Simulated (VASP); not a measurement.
# CO2 (P4_2/mnm) in VASP: notebook

CO2 is run at these levels: PBE0, r2SCAN+rVV10, HF, HSE06; tasks: single point, relaxation of cell and atoms.

Everything below comes from runs of VASP 6.6.1. Logs are shortened: lines on timing, memory, paths and dates and some standing lists are left out, and cuts for length are marked.

## (1) The cell of the first run

Symmetry: P4_2/mnm, No. 136, tetragonal system. Conventional cell: a = 4.193 Å, b = 4.193 Å, c = 4.605 Å, α = 90.00°, β = 90.00°, γ = 90.00°. C (site symmetry mmm) has 2 O at 1.16 Å within 1.6 Å. O (site symmetry m2m) has 1 C at 1.16 Å within 1.6 Å.

## (2) Single point, PBE0

Input file POSCAR:

```
CO2
1.0
    4.1925575246      0.0000000000      0.0000000000
    0.0000000000      4.1925575246      0.0000000000
    0.0000000000      0.0000000000      4.6051154204
C O
2 4
Direct
    0.5000000000      0.5000000000      0.5000000000
    0.0000000000      0.0000000000      0.0000000000
    0.3042678613      0.6957321387      0.5000000000
    0.6957321387      0.3042678613      0.5000000000
    0.1957321387      0.1957321387      0.0000000000
    0.8042678613      0.8042678613      0.0000000000
```

Input file INCAR.step1:

```
PREC = Accurate
ENCUT = 520
EDIFF = 1E-5
ISMEAR = 0
SIGMA = 0.01
LREAL = False
LASPH = True
NELM = 120
ALGO = Normal
ISIF = 2
LWAVE = True
LCHARG = False
NBANDS = 25
GGA = PE
GGA_COMPAT = False
```

Input file INCAR.step2:

```
PREC = Accurate
ENCUT = 520
EDIFF = 1E-6
ISMEAR = 0
SIGMA = 0.01
LREAL = False
LASPH = True
NELM = 120
ALGO = Normal
ISIF = 2
LWAVE = False
LCHARG = False
GGA = PE
LHFCALC = True
AEXX = 0.25
PRECFOCK = Normal
NBANDS = 25
ISTART = 1
GGA_COMPAT = False
```

Input file KPOINTS:

```
regular mesh
0
Gamma
  4 4 4
```

Potentials or basis: VASP PAW PBE potentials, release 64 (C, O).

Run with:

```console
cat potpaw_PBE.64/C/POTCAR potpaw_PBE.64/O/POTCAR > POTCAR
cp INCAR.step1 INCAR
mpirun -np 1 vasp_std > vasp.out
cp INCAR.step2 INCAR
mpirun -np 1 vasp_std > vasp.out
```

OUTCAR:

```text
PREC = Accurate
   ENCUT = 520
   EDIFF = 1E-6
   ISMEAR = 0
   LREAL = False
   LASPH = True
   NELM = 120
   ISIF = 2
   GGA = PE
   LHFCALC = True
   AEXX = 0.25
   PRECFOCK = Normal
   ISTART = 1

 ion  position               nearest neighbor table
   1  0.500  0.500  0.500-   3 1.16   4 1.16
   2  0.000  0.000  0.000-   5 1.16   6 1.16
   3  0.304  0.696  0.500-   1 1.16
   4  0.696  0.304  0.500-   1 1.16
   5  0.196  0.196  0.000-   2 1.16
   6  0.804  0.804  0.000-   2 1.16

  LATTYP: Found a simple tetragonal cell.
 ALAT       =     4.1925575246
 C/A-ratio  =     1.0984024413

  Lattice vectors:

 A1 = (   4.1925575246,   0.0000000000,   0.0000000000)
 A2 = (   0.0000000000,   4.1925575246,   0.0000000000)
 A3 = (   0.0000000000,   0.0000000000,   4.6051154204)

Analysis of symmetry for initial positions (statically):
=====================================================================
 Subroutine PRICEL returns:
 Original cell was already a primitive cell.

 Routine SETGRP: Setting up the symmetry group for a
 simple tetragonal supercell.

 Subroutine GETGRP returns: Found 16 space group operations
 (whereof  8 operations were pure point group operations)
 out of a pool of 16 trial point group operations.

The static configuration has the point symmetry D_2h.
 The point group associated with its full space group is D_4h.

Analysis of symmetry for dynamics (positions and initial velocities):
=====================================================================
 Subroutine PRICEL returns:
 Original cell was already a primitive cell.

 Routine SETGRP: Setting up the symmetry group for a
 simple tetragonal supercell.

 Subroutine GETGRP returns: Found 16 space group operations
 (whereof  8 operations were pure point group operations)
 out of a pool of 16 trial point group operations.

The dynamic configuration has the point symmetry D_2h.
 The point group associated with its full space group is D_4h.

 Subroutine INISYM returns: Found 16 space group operations
 (whereof  8 operations are pure point group operations),
 and found     1 'primitive' translations

----------------------------------------------------------------------------------------

                                     Primitive cell

  volume of cell :      80.9466

  direct lattice vectors                    reciprocal lattice vectors
     4.192557525  0.000000000  0.000000000     0.238517896  0.000000000  0.000000000
     0.000000000  4.192557525  0.000000000     0.000000000  0.238517896  0.000000000
     0.000000000  0.000000000  4.605115420     0.000000000  0.000000000  0.217149823

  length of vectors
     4.192557525  4.192557525  4.605115420     0.238517896  0.238517896  0.217149823

  position of ions in fractional coordinates (direct lattice)
     0.500000000  0.500000000  0.500000000
     0.000000000  0.000000000  0.000000000
     0.304267861  0.695732139  0.500000000
     0.695732139  0.304267861  0.500000000
     0.195732139  0.195732139  0.000000000
     0.804267861  0.804267861  0.000000000

  ion indices of the primitive-cell ions
   primitive index   ion index
                 1           1
                 2           2
                 3           3
                 4           4
                 5           5
                 6           6

----------------------------------------------------------------------------------------

 KPOINTS: regular mesh

Automatic generation of k-mesh.
 Grid dimensions read from file:
 generate k-points for:    4    4    4

 Generating k-lattice:

  Cartesian coordinates                     Fractional coordinates (reciprocal lattice)
     0.059629474  0.000000000  0.000000000     0.250000000  0.000000000  0.000000000
     0.000000000  0.059629474  0.000000000     0.000000000  0.250000000  0.000000000
     0.000000000  0.000000000  0.054287456     0.000000000  0.000000000  0.250000000

  Length of vectors
     0.059629474  0.059629474  0.054287456

  Shift w.r.t. Gamma in fractional coordinates (k-lattice)
     0.000000000  0.000000000  0.000000000

 Subroutine IBZKPT returns following result:
 ===========================================

 Found     18 irreducible k-points:

 Following reciprocal coordinates:
            Coordinates               Weight
  0.000000  0.000000  0.000000      1.000000
  0.250000  0.000000  0.000000      4.000000
  0.500000  0.000000  0.000000      2.000000
  0.250000  0.250000  0.000000      4.000000
  0.500000  0.250000  0.000000      4.000000
  0.500000  0.500000  0.000000      1.000000
[... 10 lines left out ...]
  0.500000  0.250000  0.500000      4.000000
  0.500000  0.500000  0.500000      1.000000
   k-points           NKPTS =     18   k-points in BZ     NKDIM =     64   number of bands    NBANDS=     25
   number of dos      NEDOS =    301   number of ions     NIONS =      6
   total plane-waves  NPLWV =  36864
   dimension x,y,z NGX =    32 NGY =   32 NGZ =   36
   dimension x,y,z NGXF=    64 NGYF=   64 NGZF=   72
   ions per type =               2   4
   NGX,Y,Z   is equivalent  to a cutoff of  12.69, 12.69, 13.00 a.u.
   NGXF,Y,Z  is equivalent  to a cutoff of  25.38, 25.38, 25.99 a.u.
 SYSTEM =  unknown system
   PREC   = accura    normal or accurate (medium, high low for compatibility)
   ISTART =      1    job   : 0-new  1-cont  2-samecut
   ICHARG =      0    charge: 1-file 2-atom 10-const
   ISPIN  =      1    spin polarized calculation?
   LNONCOLLINEAR =      F non collinear calculations
   LSORBIT =      F    spin-orbit coupling
   LASPH  =      T    aspherical Exc in radial PAW
   ENCUT  =  520.0 eV  38.22 Ry    6.18 a.u.   7.80  7.80  8.56*2*pi/ulx,y,z
   NELM   =    120;   NELMIN=  2; NELMDL=  0     # of ELM steps
   EDIFF  = 0.1E-05   stopping-criterion for ELM
   LREAL  =      F    real-space projection
   EDIFFG = 0.1E-04   stopping-criterion for IOM
   NSW    =      0    number of steps for IOM
   IBRION =     -1    ionic relax: 0-MD 1-quasi-New 2-CG
   NFREE  =      0    steps in history (QN), initial steepest desc. (CG)
   ISIF   =      2    stress and relaxation
   ISYM   =      3    0-nonsym 1-usesym 2-fastsym
   POTIM  = 0.5000    time-step for ionic-motion
   TEBEG  =    0.0;   TEEND  =   0.0 temperature during run
   PSTRESS=    0.0 pullay stress
   NELECT =      32.0000    total number of electrons
   NUPDOWN=      -1.0000    fix difference up-down
   EMIN   =  10.00;   EMAX   =-10.00  energy-range for DOS
   EFERMI =   0.00;   METHOD = LEGACY
   ISMEAR =     0;   SIGMA  =   0.01  broadening in eV -4-tet -1-fermi 0-gaus
   EFERMI_NEDOS =   21; number of points for ismear=-14 and -15
   IALGO  =     38    algorithm
   IMIX   =      1    mixing-type and parameters
     AMIX     =   0.40;   BMIX     =  1.00
     AMIX_MAG =   1.60;   BMIX_MAG =  1.00
  volume/ion in A,a.u.               =      13.49        91.04
  Fermi-wavevector in a.u.,A,eV,Ry     =   1.201504  2.270514 19.641539  1.443612
  Thomas-Fermi vector in A             =   2.337311
   LORBIT       =      0    0 simple, 1 ext, 2 COOP (PROOUT), +10 PAW based schemes
   GGA     = PE    functional components
   LHFCALC =     T    Hartree Fock is set to
   PRECFOCK=normal    Normal, Fast or Accurate (Low or Medium for compatibility)
   ENCUT4O =  -1.0   cutoff for four orbital integrals eV
   NKREDX  =     1    reduce k-point grid by
   NKREDY  =     1    reduce k-point grid by
   NKREDZ  =     1    reduce k-point grid by
   AEXX    =    0.2500 exact exchange contribution
   HFSCREEN=    0.0000 screening length (either q_TF or 0.3 A-1)
   HFSCREENC=   0.0000 screening length for correlation (either q_TF or 0.3 A-1)
   ENCUTFOCK=  -1.0 apply spherical cutoff to Coloumb kernel
   IVDW    =     0    specifies the selected vdW correction
   LEPSILON=     F    determine dielectric tensor
   LRPA    =     F    only Hartree local field effects (RPA)
 non-spin polarized calculation
 Gauss-broadening in eV      SIGMA  =   0.01
  energy-cutoff  :      520.00
  volume of cell :       80.95
 maximum number of plane-waves:      2192
 NGX is ok and might be reduce to    32

 number of electron      32.0000015 magnetization

 Free energy of the ion-electron system (eV)
  ---------------------------------------------------
  ext. energy  EPLUGINS =         0.00000000
  ---------------------------------------------------
  free energy    TOTEN  =       -59.99850057 eV

  energy without entropy =      -59.99850057  energy(sigma->0) =      -59.99850057

 E-fermi :  -4.4022     XC(G=0):  -6.4702

 val. band max:       -4.5593779565   @ k =   0.5000   0.5000   0.5000
 cond. band min:       4.6321782377   @ k =   0.0000   0.0000   0.0000
 fundamental gap:      9.1915561942
 Fermi energy:        -4.4022368851

 k-point     1 :       0.0000    0.0000    0.0000
  band No.  band energies     occupation
      1     -27.3424      2.00000
      2     -26.9864      2.00000
      3     -25.9380      2.00000
      4     -25.9380      2.00000
      5     -10.8294      2.00000
      6     -10.4104      2.00000
[... 17 lines left out ...]
     24      14.0867      0.00000
     25      14.1337      0.00000

 k-point     2 :       0.2500    0.0000    0.0000
  band No.  band energies     occupation
      1     -27.2736      2.00000
      2     -27.0163      2.00000
      3     -25.9602      2.00000
      4     -25.9547      2.00000
      5     -10.7145      2.00000
      6     -10.4944      2.00000
[... 17 lines left out ...]
     24      13.5802      0.00000
     25      13.6812      0.00000

 k-point     3 :       0.5000    0.0000    0.0000
  band No.  band energies     occupation
      1     -27.1255      2.00000
      2     -27.1255      2.00000
      3     -25.9773      2.00000
      4     -25.9773      2.00000
      5     -10.5659      2.00000
      6     -10.5659      2.00000
[... 17 lines left out ...]
     24      11.7574      0.00000
     25      13.5374      0.00000

 k-point     4 :       0.2500    0.2500    0.0000
  band No.  band energies     occupation
      1     -27.2161      2.00000
      2     -27.0297      2.00000
      3     -25.9822      2.00000
      4     -25.9756      2.00000
      5     -10.6673      2.00000
      6     -10.5463      2.00000
[... 17 lines left out ...]
     24      12.3138      0.00000
     25      12.9815      0.00000

 k-point     5 :       0.5000    0.2500    0.0000
  band No.  band energies     occupation
      1     -27.1004      2.00000
      2     -27.1004      2.00000
      3     -26.0010      2.00000
      4     -26.0010      2.00000
      5     -10.5884      2.00000
      6     -10.5884      2.00000
[... 17 lines left out ...]
     24      11.6327      0.00000
     25      12.8082      0.00000

 k-point     6 :       0.5000    0.5000    0.0000
  band No.  band energies     occupation
      1     -27.0739      2.00000
      2     -27.0739      2.00000
      3     -26.0257      2.00000
      4     -26.0257      2.00000
      5     -10.5762      2.00000
      6     -10.5762      2.00000
[... 17 lines left out ...]
     24      11.2710      0.00000
     25      12.5330      0.00000
[... 225 lines left out ...]
 k-point    15 :       0.5000    0.0000    0.5000
  band No.  band energies     occupation
      1     -27.1146      2.00000
      2     -27.1146      2.00000
      3     -25.9856      2.00000
      4     -25.9856      2.00000
      5     -10.4623      2.00000
      6     -10.4623      2.00000
[... 17 lines left out ...]
     24      11.3137      0.00000
     25      14.1076      0.00000

 k-point    16 :       0.2500    0.2500    0.5000
  band No.  band energies     occupation
      1     -27.1182      2.00000
      2     -27.1163      2.00000
      3     -25.9834      2.00000
      4     -25.9805      2.00000
      5     -10.9092      2.00000
      6     -10.4595      2.00000
[... 17 lines left out ...]
     24      12.6477      0.00000
     25      12.8447      0.00000

 k-point    17 :       0.5000    0.2500    0.5000
  band No.  band energies     occupation
      1     -27.0932      2.00000
      2     -27.0932      2.00000
      3     -26.0045      2.00000
      4     -26.0045      2.00000
      5     -10.7472      2.00000
      6     -10.7472      2.00000
[... 17 lines left out ...]
     24      11.3920      0.00000
     25      13.0256      0.00000

 k-point    18 :       0.5000    0.5000    0.5000
  band No.  band energies     occupation
      1     -27.0710      2.00000
      2     -27.0710      2.00000
      3     -26.0240      2.00000
      4     -26.0240      2.00000
      5     -10.8579      2.00000
      6     -10.8579      2.00000
[... 17 lines left out ...]
     24      11.6571      0.00000
     25      11.7091      0.00000

------------------------ aborting loop because EDIFF is reached ----------------------------------------

  FORCE on cell =-STRESS in cart. coord.  units (eV):
  Direction    XX          YY          ZZ          XY          YZ          ZX
  --------------------------------------------------------------------------------------
  -------------------------------------------------------------------------------------
  Total        1.0021125      1.0021125      0.8719872     -0.0000000      0.0000000      0.0000000
  in kB       19.8348302     19.8348302     17.2592581     -0.0000000      0.0000000      0.0000000
  external PRESSURE =      18.9763061 kB  Pullay stress =       0.0000000 kB

 VOLUME and BASIS-vectors are now :
 -----------------------------------------------------------------------------
  energy-cutoff  :      520.00
  volume of cell :       80.95
      direct lattice vectors                 reciprocal lattice vectors
     4.192557525  0.000000000  0.000000000     0.238517896  0.000000000  0.000000000
     0.000000000  4.192557525  0.000000000     0.000000000  0.238517896  0.000000000
     0.000000000  0.000000000  4.605115420     0.000000000  0.000000000  0.217149823

 POSITION                                       TOTAL-FORCE (eV/Angst)
 -----------------------------------------------------------------------------------
      2.09628      2.09628      2.30256         0.000000      0.000000      0.000000
      0.00000      0.00000      0.00000         0.000000      0.000000      0.000000
      1.27566      2.91690      2.30256        -0.039241      0.039241      0.000000
      2.91690      1.27566      2.30256         0.039241     -0.039241      0.000000
      0.82062      0.82062      0.00000         0.039241      0.039241     -0.000000
      3.37194      3.37194      0.00000        -0.039241     -0.039241      0.000000
 -----------------------------------------------------------------------------------
    total drift:                               -0.000001     -0.000004     -0.000007

  FREE ENERGIE OF THE ION-ELECTRON SYSTEM (eV)
  ---------------------------------------------------
  free  energy   TOTEN  =       -59.9985005714 eV

  energy  without entropy=      -59.9985005714  energy(sigma->0) =      -59.99850057
```

Run time: 38 min. Hardware: 1 thread of Intel Xeon Platinum 8259CL at 2.50GHz (Skylake/Cascade Lake), shared host; peak memory 0.22 GiB.

Results:

```yaml
Free_energy: -59.9985 eV
Pressure: 1.9 GPa
Largest_force: 0.055 eV/Å
Band_gap_on_the_k_mesh: 9.19 eV (least direct gap 9.72 eV)
```

Forces in eV/Å, atoms in the order of the input:
```
C    0.000  0.000  0.000
C    0.000  0.000  0.000
O   -0.039  0.039  0.000
O    0.039 -0.039  0.000
O    0.039  0.039  0.000
O   -0.039 -0.039  0.000
```

Caveat: this functional lacks dispersion, which holds the molecules together, so the pressure and a relaxed volume are unreliable; the PAW data sets were made with another functional, which shifts forces and pressure a little.

[end of part 1 of 2]
